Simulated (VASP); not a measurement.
Here is a VASP 6.6.1 calculation.

Contents of INCAR:

```
SYSTEM = B17BrN17
PREC = Accurate
ENCUT = 520
EDIFF = 1E-6
ISMEAR = -1
SIGMA = 0.01
LREAL = Auto
LASPH = .TRUE.
NELM = 120
ALGO = Normal
ISIF = 2
LWAVE = .FALSE.
LCHARG = .FALSE.
GGA = PE
NELECT = 142.0
NBANDS = 94
GGA_COMPAT = .FALSE.
ISYM = -1
```

KPOINTS

```
explicit points
1
Reciprocal
  0.25000000   0.25000000   0.25000000 1
```

The input POSCAR:

```
B17BrN17
1.0
    7.4650312800      0.0000000000      0.0000000000
   -3.7325156400      6.4649067300      0.0000000000
    0.0000000000      0.0000000000      6.4954828800
B N Br
17 17 1
Direct
    0.1061971680      0.2209101916      0.2521483023
    0.2018142136      0.1056708922      0.7566028472
    0.1063620935      0.5539501362      0.2494108338
    0.2171496798      0.4412152033      0.7302655467
    0.1059958009      0.8868862228      0.2536578654
    0.2278507562      0.7806760588      0.7467994361
    0.4396225290      0.2211158277      0.2674122436
    0.5794890931      0.1066500704      0.7459146969
    0.4397059026      0.5543428996      0.2623241785
    0.4394038081      0.8868429411      0.2531588998
    0.5572204949      0.7669681122      0.7483014205
    0.7734889607      0.2209604562      0.2521799489
    0.8861708559      0.0988988196      0.7191771114
    0.7732426957      0.5543714933      0.2624958487
    0.8991288342      0.4436934536      0.7244311606
    0.7729796737      0.8871926109      0.2523030757
    0.8879090123      0.7678859114      0.7463668465
    0.1047867891      0.2175670628      0.7237498708
    0.2171022479      0.1099432917      0.2575889659
    0.1184786991      0.5601630990      0.7280787400
    0.2171897266      0.4432081419      0.2518946449
    0.1159059259      0.8900733906      0.7509468383
    0.2170501621      0.7765801173      0.2512097802
    0.5502206339      0.1100986267      0.2576836596
    0.4312287130      0.5452993671      0.7485533797
    0.5504366759      0.4436165489      0.2746934965
    0.4510178330      0.8892915477      0.7522251995
    0.5504848726      0.7767560781      0.2546027086
    0.7880416567      0.2186263058      0.7110960136
    0.8837723784      0.1099256127      0.2471330438
    0.7917534152      0.5489907247      0.7438531546
    0.8835522916      0.4431370023      0.2516312810
    0.7775055722      0.8783285277      0.7400823437
    0.8837192140      0.7765751772      0.2545502885
    0.4984660671      0.3191436368      0.8274763280
```

Potentials or basis: VASP PAW PBE potentials, release 64 (B, N, Br).

Launch:

```console
$ cat potpaw_PBE.64/B/POTCAR potpaw_PBE.64/N/POTCAR potpaw_PBE.64/Br/POTCAR > POTCAR
$ mpirun -np 1 vasp_std > vasp.out
```

Question: Predict the largest force.

Answer: 0.031 eV/Å.

Forces on the atoms (eV/Å):
```
B    0.001 -0.006 -0.002
B    0.010 -0.002 -0.003
B    0.001 -0.007 -0.002
B   -0.002 -0.002 -0.005
B    0.002 -0.004 -0.001
B    0.002  0.011  0.000
B    0.000 -0.010  0.003
B   -0.028  0.014  0.001
B    0.002 -0.005  0.003
B    0.001 -0.005 -0.001
B    0.000  0.004  0.000
B    0.001 -0.008 -0.001
B    0.001  0.002 -0.008
B    0.000 -0.004  0.002
B    0.000 -0.006 -0.006
B    0.002 -0.006  0.001
B   -0.010  0.003  0.000
N    0.012  0.003  0.001
N   -0.001  0.004  0.002
N   -0.001  0.002 -0.001
N    0.000  0.003  0.001
N    0.005  0.003  0.003
N   -0.001  0.005 -0.001
N    0.000  0.005  0.001
N    0.012  0.003  0.006
N    0.000  0.005  0.000
N   -0.003  0.000  0.002
N   -0.001  0.002 -0.002
N    0.003  0.000  0.003
N    0.000  0.003 -0.002
N   -0.016  0.000  0.008
N   -0.002  0.004  0.001
N    0.005 -0.008 -0.002
N   -0.001  0.002 -0.003
Br   0.004 -0.004  0.003
```

Caveat: the cell carries a net charge on a neutralising background, which shifts energy and pressure.

The PBE single point behind this (35 atoms in its input) took 1.9 min of wall time on one MPI rank of Intel Xeon 8259CL. The host was shared with other jobs, which can slow a run.
